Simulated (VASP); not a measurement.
**PtSe2: single point with PBE+D3(BJ)**

The system is PtSe2, a slab with vacuum.

```
CELL_PARAMETERS angstrom
3.56592 0.00000 0.00000
-1.78296 3.08818 0.00000
0.00000 0.00000 23.52926
ATOMIC_POSITIONS crystal
Pt 0.00000 0.00000 0.25531
Pt 0.33333 0.66667 0.50286
Se 0.33333 0.66667 0.31937
Se 0.33333 0.66667 0.19125
Se 0.00000 0.00000 0.56692
Se 0.00000 0.00000 0.43880
```

This cell differs from its parent crystal: layers slid over each other.

```json
{
  "Program": "VASP 6.6.1",
  "Task": "single point",
  "Functional": "PBE",
  "Dispersion": "D3(BJ)",
  "Potentials or basis": "VASP PAW PBE potentials, release 64 (Pt, Se)",
  "Cutoff": "400 eV",
  "k mesh": "9 × 9 × 1",
  "Occupations": "gaussian, width 0.1 eV",
  "Spin": "no spin polarisation",
  "Dipole correction": "yes",
  "Further INCAR settings": "ALGO = Normal; EDIFF = 1e-06; NBANDS = 31; NELMDL = -8"
}
```

```json
{"Largest force": "0.433 eV/Å", "Band gap on the k mesh": "zero (bands 22 and 23 overlap by 0.96 eV)", "Dispersion energy per atom": "-0.378 eV"}
```

Forces in eV/Å, atoms in the order of the input:
```
Pt   0.000  0.000  0.433
Pt   0.000  0.000 -0.433
Se   0.000  0.000  0.051
Se   0.000  0.000 -0.216
Se   0.000  0.000  0.216
Se   0.000  0.000 -0.051
```

Levels at points of the mesh, in eV from the Fermi level:
```csv
k point,band 18,band 19,band 20,band 21,band 22,band 23,band 24,band 25,band 26,band 27
"(0.00, 0.00, 0.00)",-0.84,0.44,0.44,0.63,0.63,0.79,0.79,0.90,0.90,2.78
```

It took 95 s on 1 thread of Intel(R) Xeon(R) Processor (Emerald Rapids), with other jobs on the host, peak memory 0.3 GiB.

Caveat: the cell differs from its parent crystal (layers slid over each other); spin-orbit coupling is left out, which moves the levels of the heavy elements.
